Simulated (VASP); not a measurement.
# Hf in VASP: a series of runs, part 2 of 2

VASP 6.6.1. Earlier steps stand in the parts before.

### 4 Electric field gradients, LDA (equal xy, yz and zx shear strains of -2 %)

File INCAR:

```
SYSTEM = Hf
PREC = Accurate ; ENCUT = 400
EDIFF = 1E-8 ; ISMEAR = -1
SIGMA = 0.03 ; LREAL = .FALSE.
LASPH = .TRUE. ; NELM = 120
ALGO = Normal ; ISIF = 2
LWAVE = .FALSE. ; LCHARG = .FALSE.
LEFG = .TRUE. ; NBANDS = 11
GGA_COMPAT = .FALSE.
```

File KPOINTS:

```
Automatic mesh
0
G
  13 13 13
  0 0 0
```

File POSCAR:

```
Hf
1.0
   -0.0444000000      2.1978000000      2.1978000000
    2.1978000000     -0.0444000000      2.1978000000
    2.1978000000      2.1978000000     -0.0444000000
Hf
1
Direct
    0.0000000000      0.0000000000      0.0000000000
```

Potentials or basis: VASP PAW LDA potentials, release 64 (Hf_pv).

The run is started by

```sh
> cat potpaw_LDA.64/Hf_pv/POTCAR > POTCAR
> mpirun -np 1 vasp_std > vasp.out
```

OUTCAR:

```text
SYSTEM = Hf
   PREC = Accurate
   ENCUT = 400
   EDIFF = 1E-8
   ISMEAR = -1
   LREAL = .FALSE.
   LASPH = .TRUE.
   NELM = 120
   ISIF = 2

 ion  position               nearest neighbor table
   1  0.000  0.000  0.000-

  LATTYP: Found a trigonal (rhomboedric) cell.
 ALAT       =     3.1084756779
 COS(alpha) =     0.4797000918

  Lattice vectors:

 A1 = (  -0.0444000000,   2.1978000000,   2.1978000000)
 A2 = (   2.1978000000,  -0.0444000000,   2.1978000000)
 A3 = (   2.1978000000,   2.1978000000,  -0.0444000000)

Analysis of symmetry for initial positions (statically):
=====================================================================
 Subroutine PRICEL returns:
 Original cell was already a primitive cell.

 Routine SETGRP: Setting up the symmetry group for a
 trigonal (rhombohedral) supercell.

 Subroutine GETGRP returns: Found 12 space group operations
 (whereof 12 operations were pure point group operations)
 out of a pool of 12 trial point group operations.

The static configuration has the point symmetry D_3d.

Analysis of symmetry for dynamics (positions and initial velocities):
=====================================================================
 Subroutine PRICEL returns:
 Original cell was already a primitive cell.

 Routine SETGRP: Setting up the symmetry group for a
 trigonal (rhombohedral) supercell.

 Subroutine GETGRP returns: Found 12 space group operations
 (whereof 12 operations were pure point group operations)
 out of a pool of 12 trial point group operations.

The dynamic configuration has the point symmetry D_3d.

 Subroutine INISYM returns: Found 12 space group operations
 (whereof 12 operations are pure point group operations),
 and found     1 'primitive' translations

----------------------------------------------------------------------------------------

                                     Primitive cell

  volume of cell :      21.8755

  direct lattice vectors                    reciprocal lattice vectors
    -0.044400000  2.197800000  2.197800000    -0.220719811  0.225270734  0.225270734
     2.197800000 -0.044400000  2.197800000     0.225270734 -0.220719811  0.225270734
     2.197800000  2.197800000 -0.044400000     0.225270734  0.225270734 -0.220719811

  length of vectors
     3.108475678  3.108475678  3.108475678     0.387570693  0.387570693  0.387570693

  position of ions in fractional coordinates (direct lattice)
     0.000000000  0.000000000  0.000000000

  ion indices of the primitive-cell ions
   primitive index   ion index
                 1           1

----------------------------------------------------------------------------------------

 KPOINTS: Automatic mesh

Automatic generation of k-mesh.
 Grid dimensions read from file:
 generate k-points for:   13   13   13

 Generating k-lattice:

  Cartesian coordinates                     Fractional coordinates (reciprocal lattice)
[... 70 lines left out ...]
   PSTRESS=    0.0 pullay stress
   NELECT =      10.0000    total number of electrons
   NUPDOWN=      -1.0000    fix difference up-down
   EMIN   =  10.00;   EMAX   =-10.00  energy-range for DOS
   EFERMI =   0.00;   METHOD = LEGACY
   ISMEAR =    -1;   SIGMA  =   0.03  broadening in eV -4-tet -1-fermi 0-gaus
   EFERMI_NEDOS =   21; number of points for ismear=-14 and -15
   IALGO  =     38    algorithm
   IMIX   =      4    mixing-type and parameters
     AMIX     =   0.40;   BMIX     =  1.00
     AMIX_MAG =   1.60;   BMIX_MAG =  1.00
  volume/ion in A,a.u.               =      21.88       147.62
  Fermi-wavevector in a.u.,A,eV,Ry     =   1.261118  2.383167 21.638945  1.590418
  Thomas-Fermi vector in A             =   2.394593
   LORBIT       =      0    0 simple, 1 ext, 2 COOP (PROOUT), +10 PAW based schemes
   GGA     = CA    functional components
   LHFCALC =     F    Hartree Fock is set to
   AEXX    =    0.0000 exact exchange contribution
   IVDW    =     0    specifies the selected vdW correction
   LEPSILON=     F    determine dielectric tensor
   LRPA    =     F    only Hartree local field effects (RPA)
 non-spin polarized calculation
  energy-cutoff  :      400.00
  volume of cell :       21.88
 maximum number of plane-waves:       410
   NGX = 11   NGY = 11   NGZ = 11

 number of electron      10.0000003 magnetization

 Free energy of the ion-electron system (eV)
  ---------------------------------------------------
  ext. energy  EPLUGINS =         0.00000000
  ---------------------------------------------------
  free energy    TOTEN  =       -10.60701846 eV

  energy without entropy =      -10.60259569  energy(sigma->0) =      -10.60480707

 E-fermi :   4.7752     XC(G=0): -11.5743

 val. band max:        4.7690576327   @ k =  -0.3846   0.3077   0.1538
 cond. band min:       4.7901651851   @ k =  -0.3846   0.3846   0.3077
 fundamental gap:      0.0211075524
 Fermi energy:         4.7752466549

 k-point     1 :       0.0000    0.0000    0.0000
  band No.  band energies     occupation
      1     -25.0230      2.00000
      2     -25.0230      2.00000
      3     -24.9798      2.00000
      4      -2.4470      2.00000
      5       5.9375      0.00000
      6       5.9375      0.00000
      7       6.4340      0.00000
      8       8.9529      0.00000
      9       8.9529      0.00000
     10      16.2669      0.00000
     11      16.9600      0.00000
[... 309 lines left out ...]
 k-point    24 :       0.4615    0.1538   -0.0000
  band No.  band energies     occupation
      1     -25.7946      2.00000
      2     -25.2226      2.00000
      3     -25.1558      2.00000
      4       1.5741      2.00000
      5       4.2922      2.00000
      6       5.3405      0.00000
      7       6.8585      0.00000
      8      10.7449      0.00000
      9      11.2797      0.00000
     10      14.4995      0.00000
     11      16.9675      0.00000

 [... further k-points ...]

------------------------ aborting loop because EDIFF is reached ----------------------------------------

  FORCE on cell =-STRESS in cart. coord.  units (eV):
  Direction    XX          YY          ZZ          XY          YZ          ZX
  --------------------------------------------------------------------------------------
  -------------------------------------------------------------------------------------
  Total       -0.7545481     -0.7545481     -0.7545481      0.1670487      0.1670487      0.1670487
  in kB      -55.2636735    -55.2636735    -55.2636735     12.2347746     12.2347746     12.2347746
  external PRESSURE =     -55.2636735 kB  Pullay stress =       0.0000000 kB

 VOLUME and BASIS-vectors are now :
 -----------------------------------------------------------------------------
  energy-cutoff  :      400.00
  volume of cell :       21.88
      direct lattice vectors                 reciprocal lattice vectors
    -0.044400000  2.197800000  2.197800000    -0.220719811  0.225270734  0.225270734
     2.197800000 -0.044400000  2.197800000     0.225270734 -0.220719811  0.225270734
     2.197800000  2.197800000 -0.044400000     0.225270734  0.225270734 -0.220719811

 POSITION                                       TOTAL-FORCE (eV/Angst)
 -----------------------------------------------------------------------------------
      0.00000      0.00000      0.00000        -0.000000      0.000000     -0.000000
 -----------------------------------------------------------------------------------
    total drift:                                0.000000      0.000000      0.000000

  FREE ENERGIE OF THE ION-ELECTRON SYSTEM (eV)
  ---------------------------------------------------
  free  energy   TOTEN  =       -10.6070184551 eV

  energy  without entropy=      -10.6025956933  energy(sigma->0) =      -10.60480707

 Electric field gradients (V/A^2)
---------------------------------------------------------------------
 ion       V_xx      V_yy      V_zz      V_xy      V_xz      V_yz
---------------------------------------------------------------------
   1       0.000     0.000    -0.000    20.655    20.655    20.655
---------------------------------------------------------------------

 Electric field gradients after diagonalization (V/A^2)
 (convention: |V_zz| > |V_xx| > |V_yy|)
----------------------------------------------------------------------
 ion       V_xx      V_yy      V_zz     asymmetry (V_yy - V_xx)/ V_zz
----------------------------------------------------------------------
   1     -20.655   -20.655    41.310       0.000
----------------------------------------------------------------------

           NMR quadrupolar parameters

 Cq : quadrupolar parameter    Cq=e*Q*V_zz/h
 eta: asymmetry parameters     (V_yy - V_xx)/ V_zz
 Q  : nuclear electric quadrupole moment in mb (millibarn)
----------------------------------------------------------------------
 ion       Cq(MHz)       eta       Q (mb)
----------------------------------------------------------------------
   1       0.100       0.000       1.000
----------------------------------------------------------------------
```

stdout:

```text
POSCAR found type information on POSCAR Hf
 POSCAR found :  1 types and       1 ions
 scaLAPACK will be used
 LDA part: xc-table for (Slater(with rela. corr.)+CA(PZ))
 , standard interpolation
 POSCAR, INCAR and KPOINTS ok, starting setup
 FFT: planning ... GRIDC
 FFT: planning ... GRID_SOFT
 FFT: planning ... GRID
 WAVECAR not read
 entering main loop
ion   1
```

Wall time 27 s (1 thread of Intel Xeon 8481C, shared host); peak memory 0.15 GiB.

Results:

```yaml
Free_energy: -10.6070 eV
Pressure: -5.5 GPa
Band_gap_on_the_k_mesh: zero (bands 5 and 6 overlap by 1.86 eV)
Largest_electric_field_gradient_by_atom: Hf +41.3 V/Å²
```

Stress tensor (GPa, compression positive):
```
-5.53  1.22  1.22
 1.22 -5.53  1.22
 1.22  1.22 -5.53
```

Electric field gradients, principal values (V/Å²):
```
atom    least   middle  greatest (by size)
1 Hf  -20.655  -20.655              41.310
```

Caveat: the cell differs from its parent crystal (equal xy, yz and zx shear strains of -2 %); the cell stands under tension; without QUAD_EFG the Cq values of the log hold for a quadrupole moment of 1 mb, not for the nuclei; spin-orbit coupling is left out, which moves the levels of the heavy elements.

### 5 Overview

```csv
cell,gap on the mesh (eV),pressure (GPa)
"a = 3.187 Å, angles 58.0°, 1 atom",none,-5.5
"a = 3.155, b = 3.155, c = 3.171 Å, angles 59.8, 59.8, 60.3°, 1 atom",none,-7.5
"a = 3.108 Å, angles 61.3°, 1 atom",none,-5.5
```

Alike in all rows: task electric field gradients; level LDA; potentials or basis VASP PAW LDA potentials, release 64 (Hf_pv); no spin polarisation; k mesh 13 × 13 × 13; cutoff (eV) 400; smearing fermi-dirac 0.03 eV.

Caveats: the cell stands under tension; spin-orbit coupling is left out, which moves the levels of the heavy elements.

Absolute energies hang on the potentials; compare differences alone.

The gap in the log of VASP goes by the Fermi energy; the results here count the filled bands.